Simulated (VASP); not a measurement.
Input of a VASP 6.6.1 run:

INCAR

```
SYSTEM = AcSb3
PREC = Accurate
ENCUT = 500
EDIFF = 1E-6
ISMEAR = 0
SIGMA = 0.05
LREAL = .FALSE.
LASPH = .TRUE.
NELM = 200
ALGO = Normal
ISIF = 2
LWAVE = .FALSE.
LCHARG = .FALSE.
GGA = PS
NBANDS = 21
GGA_COMPAT = .FALSE.
LMAXMIX = 6
```

KPOINTS

```
Automatic mesh
0
G
  4 4 4
  0 0 0
```

The input POSCAR:

```
AcSb3
1.0
    4.9401199183      0.0000000000      0.0000000000
    0.0000000000      4.9401199183      0.0000000000
    0.0000000000      0.0000000000      4.9401199183
Ac Sb
1 3
Direct
    0.0000000000      0.0000000000      0.0000000000
    0.0000000000      0.5000000000      0.5000000000
    0.5000000000      0.5000000000      0.0000000000
    0.5000000000      0.0000000000      0.5000000000
```

Potentials or basis: VASP PAW PBE potentials, release 64 (Ac, Sb).

Run with:

```sh
$ cat potpaw_PBE.64/Ac/POTCAR potpaw_PBE.64/Sb/POTCAR > POTCAR
$ mpirun -np 1 vasp_std > vasp.out
```

Question: What does it give for the pressure?

Answer: -3.2 GPa.

Question: Predict the band gap on the k mesh.

Answer: Zero (bands 13 and 14 overlap by 3.10 eV).

Caveat: the cell stands under tension; the PAW data sets were made with another functional, which shifts forces and pressure a little; spin-orbit coupling is left out, which moves the levels of the heavy elements.

The PBEsol single point behind this (4 atoms in its input) needed 34 s of wall time on one MPI rank of Intel Xeon 8259CL. The host was shared with other jobs, which can slow a run.
